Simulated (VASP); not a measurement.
Input of a VASP 6.6.1 run:

POSCAR

```
SrCl2
1.0
    0.0000000000      3.4976509413      3.4976509413
    3.4035641309      0.0000000000      3.4976509413
    3.4035641309      3.4976509413      0.0000000000
Sr Cl
1 2
Direct
    0.0000000000      0.0000000000      0.0000000000
    0.2500000000      0.2500000000      0.2500000000
    0.7500000000      0.7500000000      0.7500000000
```

File INCAR.step1:

```
PREC = Accurate ; ENCUT = 520
ISMEAR = 0 ; SIGMA = 0.01
LREAL = F ; LASPH = T
NELM = 100 ; NBANDS = 19
GGA = PE ; ALGO = Normal
EDIFF = 1E-4 ; LWAVE = T
LCHARG = F
```

The input INCAR.step2:

```
PREC = Accurate ; ENCUT = 520
EDIFF = 1E-6 ; ISMEAR = 0
SIGMA = 0.01 ; LREAL = F
LASPH = T ; NELM = 100
ALGO = Normal ; ISIF = 2
LWAVE = F ; LCHARG = F
METAGGA = R2SCAN ; LMIXTAU = T
NBANDS = 19 ; ISTART = 1
```

The input KPOINTS:

```
regular mesh
0
Gamma
  6 6 6
```

Potentials or basis: VASP PAW PBE potentials, release 64 (Sr_sv, Cl).

The run is started by

```bash
$ cat potpaw_PBE.64/Sr_sv/POTCAR potpaw_PBE.64/Cl/POTCAR > POTCAR
$ cp INCAR.step1 INCAR
$ mpirun -np 1 vasp_std > vasp.out
$ cp INCAR.step2 INCAR
$ mpirun -np 1 vasp_std > vasp.out
```

Task: What does it give for the pressure?

Result: 1.1 GPa.

Task: Predict the band gap on the k mesh.

Result: 5.85 eV.

Stress tensor (GPa, compression positive):
```
2.17 0.00 0.00
0.00 0.61 0.00
0.00 0.00 0.61
```

Caveat: the cell differs from its parent crystal (uniaxial x strain -2.7%); the PAW data sets were made with another functional, which shifts forces and pressure a little. A k mesh can miss the band edges.

Run time: the r2SCAN single point behind this (3 atoms in its input) needed 2.3 min (wall time) on one MPI rank of AMD EPYC 7R13. The host was shared with other jobs, which can slow a run.
